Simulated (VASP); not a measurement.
# CuNiAu (P3m1) in VASP: settings compared

The runs below take CuNiAu through single point, with revPBE+D3(BJ), PBE.

All numbers are computed with VASP 6.6.1; they aren't measurements. Logs are shortened: lines on timing, memory, paths and dates and some standing lists are left out, and cuts for length are marked.

**1. The cell of the first run**

The structure is trigonal, space group P3m1 (No. 156). The conventional cell has a = 2.746 Å, b = 2.746 Å, c = 6.341 Å, α = 90.00°, β = 90.00°, γ = 120.00°. Cu (site symmetry 3m) has 3 Ni at 2.48 Å and 3 Au at 2.74 Å and 6 Cu at 2.75 Å within 3.3 Å. Ni (site symmetry 3m) has 3 Cu at 2.48 Å and 3 Au at 2.71 Å and 6 Ni at 2.75 Å within 3.3 Å. Au (site symmetry 3m) has 3 Ni at 2.71 Å and 3 Cu at 2.74 Å and 6 Au at 2.75 Å within 3.6 Å.

**2. Single point, revPBE+D3(BJ)**

The input, INCAR:

```
SYSTEM = CuNiAu
  PREC = Accurate
  ENCUT = 820
  EDIFF = 1E-6
  ISMEAR = 1
  SIGMA = 0.012
  LREAL = .False.
  LASPH = .True.
  NELM = 120
  ALGO = Normal
  ISIF = 2
  LWAVE = .False.
  LCHARG = .True.
  GGA = RE
  IVDW = 12
  LELF = .True.
  LVHAR = .True.
  NBANDS = 35
  GGA_COMPAT = .False.
```

The input, KPOINTS:

```
Automatic mesh
0
Gamma
  3 3 1
  0 0 0
```

The input, POSCAR:

```
CuNiAu
1.0
    2.7458229106      0.0000000000      0.0000000000
   -1.3729114553      2.3779523948      0.0000000000
    0.0000000000      0.0000000000      6.3409791168
Cu Ni Au
1 1 1
Direct
    0.0000000000      0.0000000000      0.3509230000
    0.6666666667      0.3333333333      0.6512210000
    0.3333333333      0.6666666667      0.9978560000
```

Potentials or basis: VASP PAW PBE potentials, release 64 (Cu_sv_GW, Ni_sv_GW, Au_sv_GW).

Run with:

```bash
$ cat potpaw_PBE.64/Cu_sv_GW/POTCAR potpaw_PBE.64/Ni_sv_GW/POTCAR potpaw_PBE.64/Au_sv_GW/POTCAR > POTCAR
$ mpirun -np 1 vasp_std > vasp.out
```

OUTCAR:

```text
SYSTEM = CuNiAu
   PREC = Accurate
   ENCUT = 820
   EDIFF = 1E-6
   ISMEAR = 1
   LREAL = .False.
   LASPH = .True.
   NELM = 120
   ISIF = 2
   GGA = RE
   IVDW = 12
 IVDW          = 12

 ion  position               nearest neighbor table
   1  0.000  0.000  0.351-   2 2.48   2 2.48   2 2.48   3 2.74   3 2.74   3 2.74
   2  0.667  0.333  0.651-   1 2.48   1 2.48   1 2.48   3 2.71   3 2.71   3 2.71
   3  0.333  0.667  0.998-   2 2.71   2 2.71   2 2.71   1 2.74   1 2.74   1 2.74

  LATTYP: Found a hexagonal cell.
 ALAT       =     2.7458229106
 C/A-ratio  =     2.3093183076

  Lattice vectors:

 A1 = (   2.7458229106,   0.0000000000,   0.0000000000)
 A2 = (  -1.3729114553,   2.3779523948,   0.0000000000)
 A3 = (   0.0000000000,   0.0000000000,   6.3409791168)

Analysis of symmetry for initial positions (statically):
=====================================================================
 Subroutine PRICEL returns:
 Original cell was already a primitive cell.

 Routine SETGRP: Setting up the symmetry group for a
 hexagonal supercell.

 Subroutine GETGRP returns: Found  6 space group operations
 (whereof  6 operations were pure point group operations)
 out of a pool of 24 trial point group operations.

The static configuration has the point symmetry C_3v.

Analysis of symmetry for dynamics (positions and initial velocities):
=====================================================================
 Subroutine PRICEL returns:
 Original cell was already a primitive cell.

 Routine SETGRP: Setting up the symmetry group for a
 hexagonal supercell.

 Subroutine GETGRP returns: Found  6 space group operations
 (whereof  6 operations were pure point group operations)
 out of a pool of 24 trial point group operations.

The dynamic configuration has the point symmetry C_3v.

 Subroutine INISYM returns: Found  6 space group operations
 (whereof  6 operations are pure point group operations),
 and found     1 'primitive' translations

----------------------------------------------------------------------------------------

                                     Primitive cell

  volume of cell :      41.4030

  direct lattice vectors                    reciprocal lattice vectors
     2.745822911  0.000000000  0.000000000     0.364189546  0.210264933  0.000000000
    -1.372911455  2.377952395  0.000000000     0.000000000  0.420529865  0.000000000
     0.000000000  0.000000000  6.340979117     0.000000000  0.000000000  0.157704352

  length of vectors
     2.745822911  2.745822911  6.340979117     0.420529865  0.420529865  0.157704352

  position of ions in fractional coordinates (direct lattice)
     0.000000000  0.000000000  0.350923000
     0.666666667  0.333333333  0.651221000
     0.333333333  0.666666667  0.997856000

  ion indices of the primitive-cell ions
   primitive index   ion index
                 1           1
                 2           2
                 3           3

----------------------------------------------------------------------------------------

 KPOINTS: Automatic mesh

Automatic generation of k-mesh.
 Grid dimensions read from file:
 generate k-points for:    3    3    1

 Generating k-lattice:

  Cartesian coordinates                     Fractional coordinates (reciprocal lattice)
     0.121396515  0.070088311  0.000000000     0.333333333  0.000000000  0.000000000
     0.000000000  0.140176622  0.000000000     0.000000000  0.333333333  0.000000000
     0.000000000  0.000000000  0.157704352     0.000000000  0.000000000  1.000000000

  Length of vectors
     0.140176622  0.140176622  0.157704352

  Shift w.r.t. Gamma in fractional coordinates (k-lattice)
     0.000000000  0.000000000  0.000000000

 Subroutine IBZKPT returns following result:
 ===========================================

 Found      3 irreducible k-points:

 Following reciprocal coordinates:
            Coordinates               Weight
  0.000000  0.000000  0.000000      1.000000
  0.333333  0.000000  0.000000      6.000000
  0.333333  0.333333  0.000000      2.000000
   k-points           NKPTS =      3   k-points in BZ     NKDIM =      3   number of bands    NBANDS=     35
   number of dos      NEDOS =    301   number of ions     NIONS =      3
   total plane-waves  NPLWV =  47040
   dimension x,y,z NGX =    28 NGY =   28 NGZ =   60
   dimension x,y,z NGXF=    56 NGYF=   56 NGZF=  120
   ions per type =               1   1   1
   NGX,Y,Z   is equivalent  to a cutoff of  16.95, 16.95, 15.73 a.u.
   NGXF,Y,Z  is equivalent  to a cutoff of  33.91, 33.91, 31.46 a.u.
 SYSTEM =  CuNiAu
   PREC   = accura    normal or accurate (medium, high low for compatibility)
   ISTART =      0    job   : 0-new  1-cont  2-samecut
   ICHARG =      2    charge: 1-file 2-atom 10-const
   ISPIN  =      1    spin polarized calculation?
   LNONCOLLINEAR =      F non collinear calculations
   LSORBIT =      F    spin-orbit coupling
   LASPH  =      T    aspherical Exc in radial PAW
   ENCUT  =  820.0 eV  60.27 Ry    7.76 a.u.   6.41  6.41 14.81*2*pi/ulx,y,z
   NELM   =    120;   NELMIN=  2; NELMDL= -5     # of ELM steps
   EDIFF  = 0.1E-05   stopping-criterion for ELM
   LREAL  =      F    real-space projection
   EDIFFG = 0.1E-04   stopping-criterion for IOM
   NSW    =      0    number of steps for IOM
   IBRION =     -1    ionic relax: 0-MD 1-quasi-New 2-CG
   NFREE  =      0    steps in history (QN), initial steepest desc. (CG)
   ISIF   =      2    stress and relaxation
   ISYM   =      2    0-nonsym 1-usesym 2-fastsym
   POTIM  = 0.5000    time-step for ionic-motion
   TEBEG  =    0.0;   TEEND  =   0.0 temperature during run
   PSTRESS=    0.0 pullay stress
   NELECT =      56.0000    total number of electrons
   NUPDOWN=      -1.0000    fix difference up-down
   EMIN   =  10.00;   EMAX   =-10.00  energy-range for DOS
   EFERMI =   0.00;   METHOD = LEGACY
   ISMEAR =     1;   SIGMA  =   0.01  broadening in eV -4-tet -1-fermi 0-gaus
   EFERMI_NEDOS =   21; number of points for ismear=-14 and -15
   IALGO  =     38    algorithm
   IMIX   =      4    mixing-type and parameters
     AMIX     =   0.40;   BMIX     =  1.00
     AMIX_MAG =   1.60;   BMIX_MAG =  1.00
  volume/ion in A,a.u.               =      13.80        93.13
  Fermi-wavevector in a.u.,A,eV,Ry     =   1.810479  3.421309 44.597645  3.277834
  Thomas-Fermi vector in A             =   2.869133
   LORBIT       =      0    0 simple, 1 ext, 2 COOP (PROOUT), +10 PAW based schemes
   GGA     = RE    functional components
   LHFCALC =     F    Hartree Fock is set to
   AEXX    =    0.0000 exact exchange contribution
   IVDW    =    12    specifies the selected vdW correction
   LEPSILON=     F    determine dielectric tensor
   LRPA    =     F    only Hartree local field effects (RPA)
 non-spin polarized calculation
 Methfessel and Paxton  Order N= 1 SIGMA  =   0.01
  energy-cutoff  :      820.00
  volume of cell :       41.40
 maximum number of plane-waves:      2237
 NGX is ok and might be reduce to    28
   NGX = 13   NGY = 13   NGZ = 29

 number of electron      55.9999990 magnetization

 Free energy of the ion-electron system (eV)
  ---------------------------------------------------
  ext. energy  EPLUGINS =         0.00000000
  ---------------------------------------------------
  free energy    TOTEN  =       -11.16180848 eV

  energy without entropy =      -11.16227231  energy(sigma->0) =      -11.16196309

 E-fermi :   8.0540     XC(G=0): -13.0808

 val. band max:        8.0438905416   @ k =   0.3333   0.0000   0.0000
 cond. band min:       8.2194523234   @ k =   0.3333   0.0000   0.0000
 fundamental gap:      0.1755617818
 Fermi energy:         8.0539931282

 k-point     1 :       0.0000    0.0000    0.0000
  band No.  band energies     occupation
      1    -104.9840      2.00000
      2     -98.2207      2.00000
      3     -94.4876      2.00000
      4     -62.3776      2.00000
      5     -62.2501      2.00000
      6     -62.2501      2.00000
[... 27 lines left out ...]
     34      26.9559      0.00000
     35      27.2414      0.00000

 k-point     2 :       0.3333    0.0000    0.0000
  band No.  band energies     occupation
      1    -104.9816      2.00000
      2     -98.2079      2.00000
      3     -94.4835      2.00000
      4     -62.3743      2.00000
      5     -62.2757      2.00000
      6     -62.2567      2.00000
[... 27 lines left out ...]
     34      19.6627      0.00000
     35      20.4447      0.00000

 k-point     3 :       0.3333    0.3333    0.0000
  band No.  band energies     occupation
      1    -104.9804      2.00000
      2     -98.2015      2.00000
      3     -94.4814      2.00000
      4     -62.3730      2.00000
      5     -62.2742      2.00000
      6     -62.2741      2.00000
[... 27 lines left out ...]
     34      14.7214      0.00000
     35      16.5586      0.00000

------------------------ aborting loop because EDIFF is reached ----------------------------------------

 Edisp (eV)   -3.14144

 E8    (eV) :    -2.2047

  FORCE on cell =-STRESS in cart. coord.  units (eV):
  Direction    XX          YY          ZZ          XY          YZ          ZX
  --------------------------------------------------------------------------------------
  -------------------------------------------------------------------------------------
  Total      -1.73275    -1.73275    -2.72016     0.00000    -0.00000     0.00000
  in kB     -67.05244   -67.05244  -105.26239     0.00000    -0.00000     0.00000
  external pressure =      -79.79 kB  Pullay stress =        0.00 kB

 VOLUME and BASIS-vectors are now :
 -----------------------------------------------------------------------------
  energy-cutoff  :      820.00
  volume of cell :       41.40
      direct lattice vectors                 reciprocal lattice vectors
     2.745822911  0.000000000  0.000000000     0.364189546  0.210264933  0.000000000
    -1.372911455  2.377952395  0.000000000     0.000000000  0.420529865  0.000000000
     0.000000000  0.000000000  6.340979117     0.000000000  0.000000000  0.157704352

 POSITION                                       TOTAL-FORCE (eV/Angst)
 -----------------------------------------------------------------------------------
      0.00000      0.00000      2.22520         0.000000      0.000000     -0.137706
      1.37291      0.79265      4.12938        -0.000000      0.000000      0.087107
     -0.00000      1.58530      6.32738        -0.000000      0.000000      0.050600
 -----------------------------------------------------------------------------------
    total drift:                                0.000000     -0.000000      0.002470

  FREE ENERGIE OF THE ION-ELECTRON SYSTEM (eV)
  ---------------------------------------------------
  free  energy   TOTEN  =       -14.3032492108 eV

  energy  without entropy=      -14.3037130433  energy(sigma->0) =      -14.30340382
```

It took 31 s on 1 thread of Intel Xeon Platinum 8259CL at 2.50GHz (Skylake/Cascade Lake), shared host; peak memory 0.23 GiB.

What came out:

* Free energy: -14.3032 eV
* Pressure: -8.0 GPa
* Largest force: 0.138 eV/Å
* Band gap on the k mesh: zero (bands 28 and 29 overlap by 2.81 eV)
* Dispersion energy per atom: -1.047 eV

Forces on the atoms (eV/Å):
```
Cu   0.000  0.000 -0.138
Ni   0.000  0.000  0.087
Au   0.000  0.000  0.051
```

Caveat: the k points lie up to 0.99 Å⁻¹ apart, too coarse for converged energies and pressures of a metal; the dispersion term is far too large for a dense solid, which distorts pressure and volume; the PAW data sets were made with another functional, which shifts forces and pressure a little; spin-orbit coupling is left out, which moves the levels of the heavy elements.

**3. Single point, PBE**

The input, INCAR:

```
ALGO     = Normal         # electronic algorithm
EDIFF    = 1E-6           # SCF threshold, eV
ENCUT    = 820            # plane-wave cutoff, eV
GGA      = PE             # functional
GGA_COMPAT= False        
ISIF     = 2              # what is computed and relaxed
ISMEAR   = 0              # smearing method
ISYM     = 0            
LASPH    = True           # aspherical terms in the spheres
LCHARG   = True           # write CHGCAR
LELF     = True           # ELF
LREAL    = False          # projectors in reciprocal space
LVHAR    = True         
LWAVE    = False          # write WAVECAR
NBANDS   = 35             # bands
NELM     = 120            # most SCF steps
PREC     = Accurate       # precision mode
SIGMA    = 0.1            # smearing width, eV
```

The input, KPOINTS:

```
k-points
0
Gamma
  1 6 3
```

POSCAR is that of step 2.

Potentials or basis: VASP PAW PBE potentials, release 64 (Cu_sv_GW, Ni_sv_GW, Au_sv_GW).

Run with:

```bash
$ cat potpaw_PBE.64/Cu_sv_GW/POTCAR potpaw_PBE.64/Ni_sv_GW/POTCAR potpaw_PBE.64/Au_sv_GW/POTCAR > POTCAR
$ mpirun -np 1 vasp_std > vasp.out
```

Wall time 63 s (1 thread of AMD EPYC 7R13 (Zen 3), shared host); peak memory 0.21 GiB.

Results (log left out):

```
Free energy            : -16.9820 eV
Pressure               : -6.8 GPa
Largest force          : 0.440 eV/Å
Band gap on the k mesh : zero (bands 28 and 29 overlap by 1.73 eV)
```

Forces on the atoms (eV/Å):
```
Cu   0.000  0.040 -0.330
Ni   0.000 -0.163  0.408
Au   0.000  0.123 -0.078
```

Stress tensor (GPa, compression positive):
```
-26.83   0.00   0.00
  0.00   4.94   7.58
  0.00   7.58   1.51
```

Levels at points of the mesh, in eV from the Fermi level:
```
           k point  band 24  band 25  band 26  band 27  band 28  band 29  band 30  band 31  band 32  band 33
(0.00, 0.00, 0.00)    -1.32    -1.09    -1.06    -0.70    -0.70    -0.34    -0.17    10.37    10.97    16.91
(0.00, 0.50, 0.00)    -0.30    -0.13     0.04     0.19     1.39     1.98     2.51     5.59     6.21     8.29
```

Caveat: the k points lie up to 2.29 Å⁻¹ apart, too coarse for converged energies and pressures of a metal; spin-orbit coupling is left out, which moves the levels of the heavy elements. Spin polarisation is off, so any magnetic state and its effect on volume and gap are missing.

The gap in the log of VASP goes by the Fermi energy; the results here count the filled bands.